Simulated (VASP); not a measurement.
V2O5: electric field gradients with r2SCAN

V2O5:

```
V O
1.0
     3.57100    0.00000    0.00000
     0.00000   11.54400    0.00000
     0.00000    0.00000    4.38300
V O
4 10
Direct
  0.00000 0.35161 0.88771
  0.00000 0.64839 0.88771
  0.50000 0.85161 0.11229
  0.50000 0.14839 0.11229
  0.00000 0.18107 0.00569
  0.00000 0.81893 0.00569
  0.50000 0.68107 0.99431
  0.50000 0.31893 0.99431
  0.00000 0.35507 0.52642
  0.00000 0.64493 0.52642
  0.50000 0.85507 0.47358
  0.50000 0.14493 0.47358
  0.00000 0.50000 0.99817
  0.50000 0.00000 0.00183
```

```
Program                : VASP 6.6.1
Task                   : electric field gradients
Functional             : r2SCAN
Potentials or basis    : VASP PAW PBE potentials, release 64 (V_sv, O_h)
Cutoff                 : 910 eV
k mesh                 : 6 × 2 × 5
Occupations            : fermi-dirac, width 0.02 eV
Spin                   : no spin polarisation
Dipole correction      : no
Further INCAR settings : ALGO = Normal; EDIFF = 1e-07; NBANDS = 69
```

```yaml
Pressure: -2.4 GPa
Largest_force: 0.154 eV/Å
Band_gap_on_the_k_mesh: 2.20 eV (least direct gap 2.43 eV)
Largest_electric_field_gradient_by_atom: V -6.1; O -52.6, -9.8, -61.1 (each value once) V/Å²
```

Forces in eV/Å, atoms in the order of the input:
```
V    0.000 -0.022  0.019
V    0.000  0.022  0.019
V    0.000 -0.022 -0.019
V    0.000  0.022 -0.019
O    0.000  0.087  0.046
O    0.000 -0.087  0.046
O    0.000  0.087 -0.046
O    0.000 -0.087 -0.046
O    0.000 -0.049  0.146
O    0.000  0.049  0.146
O    0.000 -0.049 -0.146
O    0.000  0.049 -0.146
O    0.000  0.000 -0.092
O    0.000  0.000  0.092
```

Stress tensor (GPa, compression positive):
```
-3.01  0.00  0.00
 0.00 -2.34  0.00
 0.00  0.00 -1.70
```

Levels at points of the mesh, in eV from the valence-band top:
```tsv
k point	band 52	band 53	band 54	band 55	band 56	band 57	band 58	band 59	band 60	band 61
(0.00, 0.00, 0.00)	-0.94	-0.86	-0.70	-0.63	-0.53	2.20	2.35	3.63	3.68	3.72
(0.50, 0.00, 0.00)	-0.88	-0.65	-0.65	-0.50	-0.50	2.69	2.69	3.38	3.38	3.89
(0.00, 0.50, 0.00)	-0.95	-0.70	-0.70	-0.61	-0.61	2.27	2.27	3.68	3.68	3.85
(0.50, 0.50, 0.00)	-1.18	-0.62	-0.62	-0.43	-0.43	2.76	2.76	3.35	3.35	3.81
```

Electric field gradients, principal values (V/Å²):
| atom | least | middle | greatest (by size) |
| --- | --- | --- | --- |
| 1 V | 0.572 | 5.532 | -6.104 |
| 2 V | 0.572 | 5.532 | -6.104 |
| 3 V | 0.572 | 5.532 | -6.104 |
| 4 V | 0.572 | 5.532 | -6.104 |
| 5 O | 7.375 | 45.224 | -52.599 |
| 6 O | 7.375 | 45.224 | -52.599 |
| 7 O | 7.375 | 45.224 | -52.599 |
| 8 O | 7.375 | 45.224 | -52.599 |
| 9 O | 0.753 | 9.028 | -9.782 |
| 10 O | 0.753 | 9.028 | -9.782 |
| 11 O | 0.753 | 9.028 | -9.782 |
| 12 O | 0.753 | 9.028 | -9.782 |
| 13 O | 28.673 | 32.388 | -61.061 |
| 14 O | 28.673 | 32.388 | -61.061 |

Run time: 88 min on 1 thread of AMD EPYC 7R13 Processor (Zen 3), with other jobs on the host, peak memory 0.8 GiB.

Caveat: without QUAD_EFG the Cq values of the log hold for a quadrupole moment of 1 mb, not for the nuclei; the PAW data sets were made with another functional, which shifts forces and pressure a little. A k mesh can miss the band edges.
